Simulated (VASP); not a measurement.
# PIr in VASP: further runs, part 2 of 2

VASP 6.6.1. The steps go on from the part before.

## Step 3: Single point, PBE

This run uses another cell than the first one, of 18.47 Å³/atom, 1.020 times its volume.

The input, INCAR:

```
SYSTEM = PIr
  PREC = Accurate
  ENCUT = 520
  EDIFF = 1E-6
  ISMEAR = 0
  SIGMA = 0.05
  LREAL = .FALSE.
  LASPH = .TRUE.
  NELM = 80
  ALGO = Normal
  ISIF = 2
  LWAVE = .FALSE.
  LCHARG = .FALSE.
  GGA = PE
  NBANDS = 14
```

The input, KPOINTS:

```
regular mesh
0
G
  12 12 12
  0 0 0
```

The input, POSCAR:

```
PIr
1.0
    0.0000000000      2.6258420330      2.6783588737
    2.6258420330      0.0000000000      2.6783588737
    2.6258420330      2.6258420330      0.0000000000
Ir P
1 1
Direct
    0.0000000000      0.0000000000      0.0000000000
    0.2500000000      0.2500000000      0.2500000000
```

Potentials or basis: VASP PAW PBE potentials, release 64 (Ir, P).

On the command line:

```bash
cat potpaw_PBE.64/Ir/POTCAR potpaw_PBE.64/P/POTCAR > POTCAR
mpirun -np 1 vasp_std > vasp.out
```

OUTCAR:

```text
SYSTEM = PIr
   PREC = Accurate
   ENCUT = 520
   EDIFF = 1E-6
   ISMEAR = 0
   LREAL = .FALSE.
   LASPH = .TRUE.
   NELM = 80
   ISIF = 2
   GGA = PE

 ion  position               nearest neighbor table
   1  0.000  0.000  0.000-   2 2.29   2 2.29   2 2.29   2 2.29
   2  0.250  0.250  0.250-   1 2.29   1 2.29   1 2.29   1 2.29

  LATTYP: Found a body centered tetragonal cell.
 ALAT       =     3.7135014157
 C/A-ratio  =     1.4424978336

  Lattice vectors:

 A1 = (  -2.6258420330,   0.0000000000,   2.6783588737)
 A2 = (   2.6258420330,   0.0000000000,   2.6783588737)
 A3 = (   0.0000000000,   2.6258420330,  -2.6783588737)

Analysis of symmetry for initial positions (statically):
=====================================================================
 Subroutine PRICEL returns:
 Original cell was already a primitive cell.

 Routine SETGRP: Setting up the symmetry group for a
 body centered tetragonal supercell.

 Subroutine GETGRP returns: Found  8 space group operations
 (whereof  8 operations were pure point group operations)
 out of a pool of 16 trial point group operations.

The static configuration has the point symmetry D_2d.
[... 166 lines left out ...]
 Fermi energy:         6.5470851178

 k-point     1 :       0.0000    0.0000    0.0000
  band No.  band energies     occupation
      1      -6.5232      2.00000
      2       0.9417      2.00000
      3       0.9622      2.00000
      4       0.9622      2.00000
      5       3.7650      2.00000
      6       3.8953      2.00000
      7      10.0466      0.00000
      8      11.4738      0.00000
      9      11.5735      0.00000
     10      11.5735      0.00000
     11      13.8490      0.00000
     12      14.0114      0.00000
     13      14.0114      0.00000
     14      19.6615      0.00000
[... 377 lines left out ...]
      1      -4.8904      2.00000
      2       0.7556      2.00000
      3       1.2495      2.00000
      4       1.6820      2.00000
      5       3.8766      2.00000
      6       4.0151      2.00000
      7       4.8569      2.00000
      8       7.7377      0.00000
      9       8.7388      0.00000
     10      12.2866      0.00000
     11      14.7654      0.00000
     12      15.8263      0.00000
     13      17.5361      0.00000
     14      19.2889      0.00000

 [... further k-points ...]
[... 5 lines left out ...]
  --------------------------------------------------------------------------------------
  -------------------------------------------------------------------------------------
  Total       -0.6073283     -0.6073283     -0.8103578      0.0000000      0.0000000      0.0000000
  in kB      -26.3449983    -26.3449983    -35.1521156      0.0000000      0.0000000      0.0000000
  external PRESSURE =     -29.2807041 kB  Pullay stress =       0.0000000 kB

 VOLUME and BASIS-vectors are now :
 -----------------------------------------------------------------------------
  energy-cutoff  :      520.00
  volume of cell :       36.93
      direct lattice vectors                 reciprocal lattice vectors
     0.000000000  2.625842033  2.678358874    -0.190415110  0.190415110  0.186681481
     2.625842033  0.000000000  2.678358874     0.190415110 -0.190415110  0.186681481
     2.625842033  2.625842033  0.000000000     0.190415110  0.190415110 -0.186681481

 POSITION                                       TOTAL-FORCE (eV/Angst)
 -----------------------------------------------------------------------------------
      0.00000      0.00000      0.00000        -0.000000      0.000000      0.000000
      1.31292      1.31292      1.33918         0.000000     -0.000000      0.000000
 -----------------------------------------------------------------------------------
    total drift:                               -0.000000     -0.000000      0.000000

  FREE ENERGIE OF THE ION-ELECTRON SYSTEM (eV)
  ---------------------------------------------------
  free  energy   TOTEN  =       -15.0160486802 eV

  energy  without entropy=      -15.0140508704  energy(sigma->0) =      -15.01504978
```

OSZICAR:

```text
N       E                     dE             d eps       ncg     rms          rms(c)
DAV:   1     0.806654374617E+02    0.80665E+02   -0.61169E+03  4588   0.895E+02
DAV:   2    -0.117013703000E+02   -0.92367E+02   -0.79707E+02  4666   0.214E+02
DAV:   3    -0.156332961886E+02   -0.39319E+01   -0.38799E+01  5974   0.491E+01
DAV:   4    -0.156909205512E+02   -0.57624E-01   -0.57590E-01  5302   0.633E+00
DAV:   5    -0.156922746783E+02   -0.13541E-02   -0.13539E-02  6354   0.964E-01    0.147E+01
DAV:   6    -0.151138961637E+02    0.57838E+00   -0.30583E+00  6116   0.185E+01    0.465E+00
DAV:   7    -0.150395192890E+02    0.74377E-01   -0.35044E-01  5908   0.658E+00    0.368E+00
DAV:   8    -0.150158825494E+02    0.23637E-01   -0.26737E-02  6142   0.154E+00    0.273E-01
DAV:   9    -0.150159692708E+02   -0.86721E-04   -0.14275E-03  6176   0.278E-01    0.169E-01
DAV:  10    -0.150160553425E+02   -0.86072E-04   -0.13117E-04  5926   0.826E-02    0.181E-02
DAV:  11    -0.150160478380E+02    0.75045E-05   -0.25254E-05  6342   0.573E-02    0.378E-03
DAV:  12    -0.150160486802E+02   -0.84212E-06   -0.29920E-06  5758   0.107E-02
   1 F= -.15016049E+02 E0= -.15015050E+02  d E =-.199781E-02
```

It took 64 s on 1 thread of AMD EPYC 7R43 (Zen 3), shared host; peak memory 0.19 GiB.

What came out:

```yaml
Free_energy: -15.0160 eV
Pressure: -2.9 GPa
Band_gap_on_the_k_mesh: zero (band 7 reaches 10.14 eV, above the bottom of band 8 at 6.04 eV)
```

Stress tensor (GPa, compression positive):
```
-2.63  0.00  0.00
 0.00 -2.63  0.00
 0.00  0.00 -3.52
```

Levels at points of the mesh, in eV from the Fermi level:
| k point | band 4 | band 5 | band 6 | band 7 | band 8 | band 9 | band 10 | band 11 |
| --- | --- | --- | --- | --- | --- | --- | --- | --- |
| (0.00, 0.00, 0.00) | -5.58 | -2.78 | -2.65 | 3.50 | 4.93 | 5.03 | 5.03 | 7.30 |
| (0.50, 0.00, 0.00) | -5.10 | -2.37 | -2.35 | -1.99 | 2.28 | 2.37 | 4.74 | 9.01 |
| (0.50, 0.50, 0.00) | -3.85 | -3.05 | -2.03 | -1.88 | -0.37 | -0.37 | 6.95 | 6.99 |
| (0.50, 0.00, 0.50) | -3.83 | -2.93 | -1.99 | -1.83 | -0.46 | -0.33 | 6.80 | 6.81 |

Caveat: spin-orbit coupling is left out, which moves the levels of the heavy elements.

## Step 4: Single point, PBE

The input, INCAR:

```
ALGO = Normal
EDIFF = 1E-7
ENCUT = 520
GGA = PE
ISIF = 2
ISMEAR = 0
LASPH = T
LCHARG = F
LREAL = F
LWAVE = F
NBANDS = 14
NELM = 100
PREC = Accurate
SIGMA = 0.05
```

The input, KPOINTS:

```
k-points
0
Gamma
  18 18 18
```

The input, POSCAR:

```
PIr
1.0
    0.0000000000      2.6258420330      2.6258420330
    2.6258420330      0.0000000000      2.6258420330
    2.6258420330      2.6258420330      0.0000000000
Ir P
1 1
Direct
    0.0000000000      0.0000000000      0.0000000000
    0.2500000000      0.2500000000      0.2500000000
```

Potentials or basis: VASP PAW PBE potentials, release 64 (Ir, P).

On the command line:

```bash
cat potpaw_PBE.64/Ir/POTCAR potpaw_PBE.64/P/POTCAR > POTCAR
mpirun -np 1 vasp_std > vasp.out
```

OUTCAR:

```text
EDIFF = 1E-7
   ENCUT = 520
   GGA = PE
   ISIF = 2
   ISMEAR = 0
   LASPH = T
   LREAL = F
   NELM = 100
   PREC = Accurate

 ion  position               nearest neighbor table
   1  0.000  0.000  0.000-   2 2.27   2 2.27   2 2.27   2 2.27
   2  0.250  0.250  0.250-   1 2.27   1 2.27   1 2.27   1 2.27

  LATTYP: Found a face centered cubic cell.
 ALAT       =     5.2516840660

  Lattice vectors:

 A1 = (   0.0000000000,   2.6258420330,   2.6258420330)
 A2 = (   2.6258420330,   0.0000000000,   2.6258420330)
 A3 = (   2.6258420330,   2.6258420330,   0.0000000000)

Analysis of symmetry for initial positions (statically):
=====================================================================
 Subroutine PRICEL returns:
 Original cell was already a primitive cell.

 Routine SETGRP: Setting up the symmetry group for a
 face centered cubic supercell.

 Subroutine GETGRP returns: Found 24 space group operations
 (whereof 24 operations were pure point group operations)
 out of a pool of 48 trial point group operations.

The static configuration has the point symmetry T_d .

Analysis of symmetry for dynamics (positions and initial velocities):
=====================================================================
 Subroutine PRICEL returns:
 Original cell was already a primitive cell.

 Routine SETGRP: Setting up the symmetry group for a
 face centered cubic supercell.

 Subroutine GETGRP returns: Found 24 space group operations
 (whereof 24 operations were pure point group operations)
 out of a pool of 48 trial point group operations.

The dynamic configuration has the point symmetry T_d .

 Subroutine INISYM returns: Found 24 space group operations
 (whereof 24 operations are pure point group operations),
 and found     1 'primitive' translations

----------------------------------------------------------------------------------------

                                     Primitive cell
[... 114 lines left out ...]
  Thomas-Fermi vector in A             =   2.328663
   LORBIT       =      0    0 simple, 1 ext, 2 COOP (PROOUT), +10 PAW based schemes
   GGA     = PE    functional components
   LHFCALC =     F    Hartree Fock is set to
   AEXX    =    0.0000 exact exchange contribution
   IVDW    =     0    specifies the selected vdW correction
   LEPSILON=     F    determine dielectric tensor
   LRPA    =     F    only Hartree local field effects (RPA)
 non-spin polarized calculation
 Gauss-broadening in eV      SIGMA  =   0.05
  energy-cutoff  :      520.00
  volume of cell :       36.21
 maximum number of plane-waves:       990
   NGX = 13   NGY = 13   NGZ = 13

 number of electron      14.0000001 magnetization

 Free energy of the ion-electron system (eV)
  ---------------------------------------------------
  ext. energy  EPLUGINS =         0.00000000
  ---------------------------------------------------
  free energy    TOTEN  =       -15.02117431 eV

  energy without entropy =      -15.01965945  energy(sigma->0) =      -15.02041688

 E-fermi :   6.8319     XC(G=0): -11.0797

 val. band max:        6.8265028935   @ k =  -0.3333   0.2778   0.0000
 cond. band min:       6.8349116018   @ k =   0.4444   0.3889   0.0000
 fundamental gap:      0.0084087083
 Fermi energy:         6.8318873967

 k-point     1 :       0.0000    0.0000    0.0000
  band No.  band energies     occupation
      1      -6.4238      2.00000
      2       1.0789      2.00000
      3       1.0789      2.00000
      4       1.0789      2.00000
      5       4.0044      2.00000
      6       4.0044      2.00000
      7      10.3775      0.00000
      8      11.8917      0.00000
      9      11.8917      0.00000
     10      11.8917      0.00000
     11      14.2823      0.00000
     12      14.2823      0.00000
     13      14.2823      0.00000
     14      20.0051      0.00000
[... 377 lines left out ...]
      1      -5.7406      2.00000
      2       0.7086      2.00000
      3       1.3618      2.00000
      4       1.3738      2.00000
      5       3.8555      2.00000
      6       4.0871      2.00000
      7       8.0542      0.00000
      8      10.1562      0.00000
      9      11.0766      0.00000
     10      11.9354      0.00000
     11      14.4438      0.00000
     12      15.0271      0.00000
     13      15.1965      0.00000
     14      19.5463      0.00000

 [... further k-points ...]
[... 5 lines left out ...]
  --------------------------------------------------------------------------------------
  -------------------------------------------------------------------------------------
  Total        0.1162273      0.1162273      0.1162273     -0.0000000     -0.0000000      0.0000000
  in kB        5.1426021      5.1426021      5.1426021     -0.0000000     -0.0000000      0.0000000
  external PRESSURE =       5.1426021 kB  Pullay stress =       0.0000000 kB

 VOLUME and BASIS-vectors are now :
 -----------------------------------------------------------------------------
  energy-cutoff  :      520.00
  volume of cell :       36.21
      direct lattice vectors                 reciprocal lattice vectors
     0.000000000  2.625842033  2.625842033    -0.190415110  0.190415110  0.190415110
     2.625842033  0.000000000  2.625842033     0.190415110 -0.190415110  0.190415110
     2.625842033  2.625842033  0.000000000     0.190415110  0.190415110 -0.190415110

 POSITION                                       TOTAL-FORCE (eV/Angst)
 -----------------------------------------------------------------------------------
      0.00000      0.00000      0.00000         0.000000      0.000000      0.000000
      1.31292      1.31292      1.31292        -0.000000     -0.000000     -0.000000
 -----------------------------------------------------------------------------------
    total drift:                               -0.000000     -0.000000     -0.000000

  FREE ENERGIE OF THE ION-ELECTRON SYSTEM (eV)
  ---------------------------------------------------
  free  energy   TOTEN  =       -15.0211743051 eV

  energy  without entropy=      -15.0196594549  energy(sigma->0) =      -15.02041688
```

stdout:

```text
POSCAR found type information on POSCAR IrP
 POSCAR found :  2 types and       2 ions
 scaLAPACK will be used
 LDA part: xc-table for (Slater+PW92), standard interpolation
 POSCAR, INCAR and KPOINTS ok, starting setup
 FFT: planning ... GRIDC
 FFT: planning ... GRID_SOFT
 FFT: planning ... GRID
 WAVECAR not read
 entering main loop
```

Wall time 84 s (1 thread of AMD EPYC 7R43 (Zen 3), shared host); peak memory 0.21 GiB.

What came out:

| Item | Value |
| --- | --- |
| Free energy | -15.0212 eV |
| Pressure | 0.5 GPa |
| Band gap on the k mesh | zero (band 7 reaches 10.54 eV, above the bottom of band 8 at 6.29 eV) |

Caveat: spin-orbit coupling is left out, which moves the levels of the heavy elements.

## Step 5: Single point, PBE (atom 2 (P) moved 0.02 Å along z)

The input, INCAR:

```
ALGO = Normal
EDIFF = 1E-6
ENCUT = 520
GGA = PE
ISIF = 2
ISMEAR = 0
LASPH = T
LCHARG = F
LREAL = F
LWAVE = F
NBANDS = 14
NELM = 60
PREC = Accurate
SIGMA = 0.05
```

The input, KPOINTS:

```
k-points
0
Gamma
  12 12 12
```

Changes to POSCAR since step 4:

```diff
@@ -9,2 +9,2 @@
     0.0000000000      0.0000000000      0.0000000000
-    0.2500000000      0.2500000000      0.2500000000
+    0.2538083022      0.2538083022      0.2461916978
```

On the command line:

```bash
cat potpaw_PBE.64/Ir/POTCAR potpaw_PBE.64/P/POTCAR > POTCAR
mpirun -np 1 vasp_std > vasp.out
```

Wall time 2.5 min (1 thread of AMD EPYC 7R13, shared host); peak memory 0.25 GiB.

The run converged. Its results:

| Item | Value |
| --- | --- |
| Free energy | -15.0202 eV |
| Pressure | 0.4 GPa |
| Largest force | 0.308 eV/Å |
| Band gap on the k mesh | zero (band 7 reaches 10.48 eV, above the bottom of band 8 at 6.28 eV) |

Forces on the atoms (eV/Å):
```
Ir   0.000  0.000  0.308
P    0.000  0.000 -0.308
```

Stress tensor (GPa, compression positive):
```
 0.39 -1.39  0.00
-1.39  0.39  0.00
 0.00  0.00  0.36
```

Levels at points of the mesh, in eV from the Fermi level:
| k point | band 4 | band 5 | band 6 | band 7 | band 8 | band 9 | band 10 | band 11 |
| --- | --- | --- | --- | --- | --- | --- | --- | --- |
| (0.00, 0.00, 0.00) | -5.68 | -2.80 | -2.80 | 3.58 | 4.99 | 5.10 | 5.19 | 7.43 |
| (0.50, 0.00, 0.00) | -5.22 | -2.46 | -2.41 | -2.10 | 2.27 | 2.34 | 4.81 | 9.14 |
| (0.00, 0.00, 0.50) | -5.29 | -2.44 | -2.39 | -2.01 | 2.38 | 2.45 | 4.76 | 9.13 |
| (0.50, 0.50, 0.00) | -3.89 | -3.08 | -1.99 | -1.95 | -0.47 | -0.36 | 6.93 | 7.00 |
| (0.00, 0.50, 0.50) | -3.96 | -3.08 | -1.99 | -1.95 | -0.42 | -0.41 | 6.93 | 7.00 |

Caveat: the cell differs from its parent crystal (atom 2 (P) moved 0.02 Å along z); spin-orbit coupling is left out, which moves the levels of the heavy elements.

## Step 6: The runs side by side

```csv
level,cell,k mesh,gap on the mesh (eV),pressure (GPa)
r2SCAN,"a = 3.714 Å, angles 60.0°, 2 atoms",12 × 12 × 12,none,-2.9
PBE,"a = 3.751, b = 3.751, c = 3.714 Å, angles 60.3, 60.3, 59.3°, 2 atoms",12 × 12 × 12,none,-2.9
PBE,"a = 3.714 Å, angles 60.0°, 2 atoms",18 × 18 × 18,none,0.5
PBE,"a = 3.714 Å, angles 60.0°, 2 atoms",12 × 12 × 12,none,0.4
```

Alike in all rows: task single point; potentials or basis VASP PAW PBE potentials, release 64 (Ir, P); no spin polarisation; cutoff (eV) 520; smearing gaussian 0.05 eV.

Caveats: spin-orbit coupling is left out, which moves the levels of the heavy elements; the PAW data sets were made with another functional, which shifts forces and pressure a little (some runs).

Total energies depend on the potentials used, so only differences within one code and one set of settings carry meaning.
